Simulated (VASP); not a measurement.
# V: electric field gradients with PBE

Crystal: V.

```
V
1.0
     0.00000    2.77830    2.77830
     2.77830    0.00000    2.77830
     2.77830    2.77830    0.00000
V
2
Direct
  0.00000 0.00000 0.00000
  0.25000 0.25000 0.25000
```

This isn't the form of V at room conditions, which is bcc.

* Program: VASP 6.6.1
* Task: electric field gradients
* Functional: PBE
* Potentials or basis: VASP PAW PBE potentials, release 64 (V_sv)
* Cutoff: 520 eV
* k mesh: 10 × 10 × 10
* Occupations: fermi-dirac, width 0.08 eV
* Spin: collinear spin, ferromagnetic start
* Starting moments: [1.5, 1.5] μB
* Dipole correction: no
* Further INCAR settings: ALGO = Normal; EDIFF = 1e-08; NBANDS = 24

```
Pressure                                              : -2.5 GPa
Net moment                                            : 3.83 μB per cell
Site moments                                          : V +1.72 μB
Largest electric field gradient by atom               : zero within the noise of the run
Valence electrons inside the program's atomic spheres : V 11.60
```

Levels at points of the mesh, in eV from the Fermi level:
Spin up:
| k point | band 13 | band 14 | band 15 | band 16 | band 17 | band 18 |
| --- | --- | --- | --- | --- | --- | --- |
| (0.00, 0.00, 0.00) | -1.51 | -1.51 | 0.45 | 0.45 | 0.45 | 2.41 |
| (0.50, 0.00, 0.00) | -1.46 | -1.46 | -0.76 | 1.22 | 1.22 | 1.90 |
| (0.50, 0.50, 0.00) | -0.96 | -0.96 | 0.40 | 0.40 | 2.06 | 2.06 |
Spin down:
```tsv
k point	band 7	band 8	band 9	band 10	band 11	band 12	band 13	band 14	band 15	band 16
(0.00, 0.00, 0.00)	-36.62	-36.62	-4.61	-0.42	-0.42	0.30	0.30	0.30	1.88	1.88
(0.50, 0.00, 0.00)	-36.55	-36.55	-1.47	-1.09	-0.37	-0.37	0.31	0.31	0.83	2.41
(0.50, 0.50, 0.00)	-36.48	-36.48	-1.46	-1.46	0.44	0.44	0.56	0.56	1.53	1.53
```

It took 2.6 min on 1 thread of Intel(R) Xeon(R) Platinum 8375C CPU @ 2.90GHz (Ice Lake), on a shared host, peak memory 0.22 GiB.
